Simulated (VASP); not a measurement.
Al4AsN3, 8 atoms in the cell. It takes space group P-43m (No. 215, cubic). Conventional cell: a = 4.690 Å, b = 4.690 Å, c = 4.690 Å, α = 90.00°, β = 90.00°, γ = 90.00°. Within 2.6 Å of N (site symmetry -42m) lie 4 Al at 1.97 Å. Within 2.6 Å of Al (site symmetry 3m) lie 3 N at 1.97 Å and 1 As at 2.25 Å. As (site symmetry -43m) has 4 Al at 2.25 Å within 3.0 Å. 

```yaml
Program: VASP 6.6.1
Task: single point
Functional: PBE
Potentials_or_basis: VASP PAW PBE potentials, release 64 (N, Al, As)
Cutoff: 600 eV
k_mesh: 4 × 4 × 4
Occupations: fermi-dirac, width 0.02 eV
Spin: no spin polarisation
Dipole_correction: no
Further_INCAR_settings: ALGO = Normal; EDIFF = 1e-06; NBANDS = 26
```

Potentials or basis: VASP PAW PBE potentials, release 64 (N, Al, As).

Run with:

```sh
$ cat potpaw_PBE.64/N/POTCAR potpaw_PBE.64/Al/POTCAR potpaw_PBE.64/As/POTCAR > POTCAR
$ mpirun -np 1 vasp_std > vasp.out
```

Hardware: 1 thread of Intel Xeon 8481C (shared host).

**Question.** How long does it take, and how much memory?

**Answer.** It took 25 s on 1 thread of Intel Xeon 8481C, with other jobs on the host, peak memory 0.25 GiB. Counts: scf iterations 14, k points 10.
